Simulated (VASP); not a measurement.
# Cr (Im-3m) in VASP: single point with PBE

Aim: the single point of Cr with PBE.

Program: VASP 6.6.1. These are calculated values, not measurements. Logs are shortened: lines on timing, memory, paths and dates and some standing lists are left out, and cuts for length are marked.

## (1) The cell of the first run

Symmetry: Im-3m, No. 229, cubic system. The conventional cell has a = 2.884 Å, b = 2.884 Å, c = 2.884 Å, α = 90.00°, β = 90.00°, γ = 90.00°. Cr (site symmetry m-3m) has 14 Cr at 2.50 to 2.88 Å within 3.3 Å.

## (2) Single point, PBE, collinear spin, ferromagnetic start

Input file INCAR:

```
ALGO = Normal
EDIFF = 1E-6
ENCUT = 500
GGA = PE
GGA_COMPAT = F
ISIF = 2
ISMEAR = 1
ISPIN = 2
LASPH = T
LCHARG = F
LMAXMIX = 4
LORBIT = 11
LREAL = F
LWAVE = F
MAGMOM = 2.1
NBANDS = 16
NELM = 200
PREC = Accurate
SIGMA = 0.1
```

Input file KPOINTS:

```
k-points
0
Gamma
  11 11 11
```

Input file POSCAR:

```
Cr
1.0
    2.4975310000      0.0000000000      0.0000000000
   -0.8325103073      2.3546948177      0.0000000000
   -0.8325103073     -1.1773473535      2.0392255622
Cr
1
Direct
    0.0000000000      0.0000000000      0.0000000000
```

Potentials or basis: VASP PAW PBE potentials, release 64 (Cr_pv).

On the command line:

```console
cat potpaw_PBE.64/Cr_pv/POTCAR > POTCAR
mpirun -np 1 vasp_std > vasp.out
```

OUTCAR:

```text
EDIFF = 1E-6
   ENCUT = 500
   GGA = PE
   ISIF = 2
   ISMEAR = 1
   ISPIN = 2
   LASPH = T
   LORBIT = 11
   LREAL = F
   NELM = 200
   PREC = Accurate

 ion  position               nearest neighbor table
   1  0.000  0.000  0.000-

  LATTYP: Found a body centered cubic cell.
 ALAT       =     2.8839003903

  Lattice vectors:

 A1 = (   2.4975310000,   0.0000000000,   0.0000000000)
 A2 = (  -0.8325103073,   2.3546948177,   0.0000000000)
 A3 = (  -0.8325103073,  -1.1773473535,   2.0392255622)

Analysis of symmetry for initial positions (statically):
=====================================================================
 Subroutine PRICEL returns:
 Original cell was already a primitive cell.

 Routine SETGRP: Setting up the symmetry group for a
 body centered cubic supercell.

 Subroutine GETGRP returns: Found 48 space group operations
 (whereof 48 operations were pure point group operations)
 out of a pool of 48 trial point group operations.

The static configuration has the point symmetry O_h .

Analysis of symmetry for dynamics (positions and initial velocities):
=====================================================================
 Subroutine PRICEL returns:
 Original cell was already a primitive cell.

 Routine SETGRP: Setting up the symmetry group for a
 body centered cubic supercell.

 Subroutine GETGRP returns: Found 48 space group operations
 (whereof 48 operations were pure point group operations)
 out of a pool of 48 trial point group operations.

The dynamic configuration has the point symmetry O_h .

Analysis of structural, dynamic, and magnetic symmetry:
=====================================================================
 Subroutine PRICEL returns:
 Original cell was already a primitive cell.

 Routine SETGRP: Setting up the symmetry group for a
 body centered cubic supercell.

 Subroutine GETGRP returns: Found 48 space group operations
 (whereof 48 operations were pure point group operations)
 out of a pool of 48 trial point group operations.

The overall configuration has the point symmetry O_h .

 Subroutine INISYM returns: Found 48 space group operations
 (whereof 48 operations are pure point group operations),
 and found     1 'primitive' translations

----------------------------------------------------------------------------------------

                                     Primitive cell

  volume of cell :      11.9925

  direct lattice vectors                    reciprocal lattice vectors
     2.497531000  0.000000000  0.000000000     0.400395431  0.141561157  0.245191109
    -0.832510307  2.354694818  0.000000000     0.000000000  0.424683484  0.245191109
    -0.832510307 -1.177347354  2.039225562     0.000000000  0.000000000  0.490382240

  length of vectors
     2.497531000  2.497531000  2.497531000     0.490382240  0.490382240  0.490382240

  position of ions in fractional coordinates (direct lattice)
     0.000000000  0.000000000  0.000000000

  ion indices of the primitive-cell ions
   primitive index   ion index
                 1           1

----------------------------------------------------------------------------------------

 KPOINTS: k-points

Automatic generation of k-mesh.
 Grid dimensions read from file:
 generate k-points for:   11   11   11

 Generating k-lattice:

  Cartesian coordinates                     Fractional coordinates (reciprocal lattice)
     0.036399585  0.012869196  0.022290101     0.090909091  0.000000000  0.000000000
     0.000000000  0.038607589  0.022290101     0.000000000  0.090909091  0.000000000
     0.000000000  0.000000000  0.044580204     0.000000000  0.000000000  0.090909091

  Length of vectors
     0.044580204  0.044580204  0.044580204

  Shift w.r.t. Gamma in fractional coordinates (k-lattice)
     0.000000000  0.000000000  0.000000000

 Subroutine IBZKPT returns following result:
 ===========================================

 Found     56 irreducible k-points:

 Following reciprocal coordinates:
            Coordinates               Weight
  0.000000  0.000000  0.000000      1.000000
  0.090909  0.000000 -0.000000     12.000000
  0.181818 -0.000000  0.000000     12.000000
  0.272727 -0.000000 -0.000000     12.000000
  0.363636 -0.000000 -0.000000     12.000000
  0.454545 -0.000000  0.000000     12.000000
[... 16 lines left out ...]
  0.272727  0.181818  0.090909     48.000000
  0.363636  0.181818  0.090909     24.000000
 [... further k-points ...]
   k-points           NKPTS =     56   k-points in BZ     NKDIM =     56   number of bands    NBANDS=     16
   number of dos      NEDOS =    301   number of ions     NIONS =      1
   total plane-waves  NPLWV =   5832
   dimension x,y,z NGX =    18 NGY =   18 NGZ =   18
   dimension x,y,z NGXF=    36 NGYF=   36 NGZF=   36
   ions per type =               1
   NGX,Y,Z   is equivalent  to a cutoff of  11.98, 11.98, 11.98 a.u.
   NGXF,Y,Z  is equivalent  to a cutoff of  23.96, 23.96, 23.96 a.u.
 SYSTEM =  unknown system
   PREC   = accura    normal or accurate (medium, high low for compatibility)
   ISTART =      0    job   : 0-new  1-cont  2-samecut
   ICHARG =      2    charge: 1-file 2-atom 10-const
   ISPIN  =      2    spin polarized calculation?
   LNONCOLLINEAR =      F non collinear calculations
   LSORBIT =      F    spin-orbit coupling
   LASPH  =      T    aspherical Exc in radial PAW
   ENCUT  =  500.0 eV  36.75 Ry    6.06 a.u.   4.55  4.55  4.55*2*pi/ulx,y,z
   NELM   =    200;   NELMIN=  2; NELMDL= -5     # of ELM steps
   EDIFF  = 0.1E-05   stopping-criterion for ELM
   LREAL  =      F    real-space projection
   EDIFFG = 0.1E-04   stopping-criterion for IOM
   NSW    =      0    number of steps for IOM
   IBRION =     -1    ionic relax: 0-MD 1-quasi-New 2-CG
   NFREE  =      0    steps in history (QN), initial steepest desc. (CG)
   ISIF   =      2    stress and relaxation
   ISYM   =      2    0-nonsym 1-usesym 2-fastsym
   POTIM  = 0.5000    time-step for ionic-motion
   TEBEG  =    0.0;   TEEND  =   0.0 temperature during run
   PSTRESS=    0.0 pullay stress
   NELECT =      12.0000    total number of electrons
   NUPDOWN=      -1.0000    fix difference up-down
   EMIN   =  10.00;   EMAX   =-10.00  energy-range for DOS
   EFERMI =   0.00;   METHOD = LEGACY
   ISMEAR =     1;   SIGMA  =   0.10  broadening in eV -4-tet -1-fermi 0-gaus
   EFERMI_NEDOS =   21; number of points for ismear=-14 and -15
   IALGO  =     38    algorithm
   IMIX   =      4    mixing-type and parameters
     AMIX     =   0.40;   BMIX     =  1.00
     AMIX_MAG =   1.60;   BMIX_MAG =  1.00
  volume/ion in A,a.u.               =      11.99        80.93
  Fermi-wavevector in a.u.,A,eV,Ry     =   1.637438  3.094310 36.480005  2.681205
  Thomas-Fermi vector in A             =   2.728578
   LORBIT       =     11    0 simple, 1 ext, 2 COOP (PROOUT), +10 PAW based schemes
   GGA     = PE    functional components
   LHFCALC =     F    Hartree Fock is set to
   AEXX    =    0.0000 exact exchange contribution
   IVDW    =     0    specifies the selected vdW correction
   LEPSILON=     F    determine dielectric tensor
   LRPA    =     F    only Hartree local field effects (RPA)
 spin polarized calculation
 Methfessel and Paxton  Order N= 1 SIGMA  =   0.10
  energy-cutoff  :      500.00
  volume of cell :       11.99
 maximum number of plane-waves:       321
   NGX =  9   NGY =  9   NGZ =  9

 number of electron      11.9999982 magnetization       0.0358239

 number of electron      11.9999982 magnetization      -0.0007693

 Free energy of the ion-electron system (eV)
  ---------------------------------------------------
  ext. energy  EPLUGINS =         0.00000000
  ---------------------------------------------------
  free energy    TOTEN  =        -9.49023932 eV

  energy without entropy =       -9.48897792  energy(sigma->0) =       -9.48981885

 E-fermi :  10.4360     XC(G=0): -13.4561

 val. band max:       10.4222564331   @ k =  -0.4545  -0.4545   0.2727
 cond. band min:      10.4530393537   @ k =  -0.1818   0.1818   0.1818
 fundamental gap:      0.0307829206
 Fermi energy:        10.4359648721

 spin component 1

 k-point     1 :       0.0000    0.0000    0.0000
  band No.  band energies     occupation
      1     -32.3196      1.00000
      2     -32.3196      1.00000
      3     -32.3196      1.00000
      4       2.7268      1.00000
      5       9.5886      1.00000
      6       9.5886      1.00000
[... 8 lines left out ...]
     15      39.5931      0.00000
     16      43.8219      0.00000

 k-point     2 :       0.0909    0.0000   -0.0000
  band No.  band energies     occupation
      1     -32.3867      1.00000
      2     -32.3403      1.00000
      3     -32.3199      1.00000
      4       3.0749      1.00000
      5       9.4585      1.00000
      6       9.5620      1.00000
[... 8 lines left out ...]
     15      40.1800      0.00000
     16      40.9671      0.00000

 k-point     3 :       0.1818   -0.0000    0.0000
  band No.  band energies     occupation
      1     -32.5643      1.00000
      2     -32.3958      1.00000
      3     -32.3208      1.00000
      4       4.0377      1.00000
      5       9.1228      1.00000
      6       9.4135      1.00000
[... 8 lines left out ...]
     15      38.4713      0.00000
     16      38.9299      0.00000
[... 362 lines left out ...]
 k-point    23 :       0.2727    0.1818    0.0909
  band No.  band energies     occupation
      1     -32.9826      1.00000
      2     -32.6271      1.00000
      3     -32.4427      1.00000
      4       7.3378      1.00000
      5       8.0851      1.00000
      6       8.8766      1.00000
[... 8 lines left out ...]
     15      42.0377      0.00000
     16      44.6376      0.00000

 k-point    24 :       0.3636    0.1818    0.0909
  band No.  band energies     occupation
      1     -32.9843      1.00000
      2     -32.6812      1.00000
      3     -32.4480      1.00000
      4       7.2941      1.00000
      5       8.0315      1.00000
      6       9.2873      1.00000
[... 8 lines left out ...]
     15      42.0291      0.00000
     16      44.7155      0.00000

 [... further k-points ...]

 spin component 2

 k-point     1 :       0.0000    0.0000    0.0000
  band No.  band energies     occupation
      1     -32.3202      1.00000
      2     -32.3202      1.00000
      3     -32.3202      1.00000
      4       2.7266      1.00000
      5       9.5877      1.00000
      6       9.5877      1.00000
[... 8 lines left out ...]
     15      39.5931      0.00000
     16      43.8213      0.00000

 k-point     2 :       0.0909    0.0000   -0.0000
  band No.  band energies     occupation
      1     -32.3873      1.00000
      2     -32.3410      1.00000
      3     -32.3206      1.00000
      4       3.0746      1.00000
      5       9.4576      1.00000
      6       9.5611      1.00000
[... 8 lines left out ...]
     15      40.1798      0.00000
     16      40.9665      0.00000

 k-point     3 :       0.1818   -0.0000    0.0000
  band No.  band energies     occupation
      1     -32.5649      1.00000
      2     -32.3965      1.00000
      3     -32.3214      1.00000
      4       4.0374      1.00000
      5       9.1220      1.00000
      6       9.4127      1.00000
[... 8 lines left out ...]
     15      38.4712      0.00000
     16      38.9295      0.00000
[... 362 lines left out ...]
 k-point    23 :       0.2727    0.1818    0.0909
  band No.  band energies     occupation
      1     -32.9832      1.00000
      2     -32.6278      1.00000
      3     -32.4434      1.00000
      4       7.3372      1.00000
      5       8.0844      1.00000
      6       8.8760      1.00000
[... 8 lines left out ...]
     15      42.0374      0.00000
     16      44.6372      0.00000

 k-point    24 :       0.3636    0.1818    0.0909
  band No.  band energies     occupation
      1     -32.9850      1.00000
      2     -32.6819      1.00000
      3     -32.4487      1.00000
      4       7.2935      1.00000
      5       8.0307      1.00000
      6       9.2867      1.00000
[... 8 lines left out ...]
     15      42.0289      0.00000
     16      44.7151      0.00000

 [... further k-points ...]

------------------------ aborting loop because EDIFF is reached ----------------------------------------

  FORCE on cell =-STRESS in cart. coord.  units (eV):
  Direction    XX          YY          ZZ          XY          YZ          ZX
  --------------------------------------------------------------------------------------
  -------------------------------------------------------------------------------------
  Total       -0.6978745     -0.6978746     -0.6978746     -0.0000000     -0.0000000     -0.0000000
  in kB      -93.2346105    -93.2346112    -93.2346141     -0.0000010     -0.0000025     -0.0000018
  external PRESSURE =     -93.2346120 kB  Pullay stress =       0.0000000 kB

 VOLUME and BASIS-vectors are now :
 -----------------------------------------------------------------------------
  energy-cutoff  :      500.00
  volume of cell :       11.99
      direct lattice vectors                 reciprocal lattice vectors
     2.497531000  0.000000000  0.000000000     0.400395431  0.141561157  0.245191109
    -0.832510307  2.354694818  0.000000000     0.000000000  0.424683484  0.245191109
    -0.832510307 -1.177347354  2.039225562     0.000000000  0.000000000  0.490382240

 POSITION                                       TOTAL-FORCE (eV/Angst)
 -----------------------------------------------------------------------------------
      0.00000      0.00000      0.00000        -0.000000     -0.000000      0.000000
 -----------------------------------------------------------------------------------
    total drift:                                0.000000      0.000000      0.000000

  FREE ENERGIE OF THE ION-ELECTRON SYSTEM (eV)
  ---------------------------------------------------
  free  energy   TOTEN  =        -9.4902393241 eV

  energy  without entropy=       -9.4889779167  energy(sigma->0) =       -9.48981885

 total charge

# of ion       s       p       d       tot
------------------------------------------
    1        0.427   6.381   4.171  10.979

 magnetization (x)

# of ion       s       p       d       tot
------------------------------------------
    1       -0.000  -0.000  -0.001  -0.001
```

Run time: 32 s. Hardware: 1 thread of Intel Xeon (Emerald Rapids), shared host; peak memory 0.13 GiB.

What came out:

| Quantity | Value |
| --- | --- |
| Free energy | -9.4902 eV |
| Pressure | -9.3 GPa |
| Band gap on the k mesh | zero (filled and empty bands overlap) |
| Net moment | 0.00 μB per cell |
| Valence electrons inside the program's atomic spheres | Cr 10.98 |

Caveat: the cell stands under tension; the moments typed at the start vanished in this run.

The gap in the log of VASP goes by the Fermi energy; the results here count the filled bands.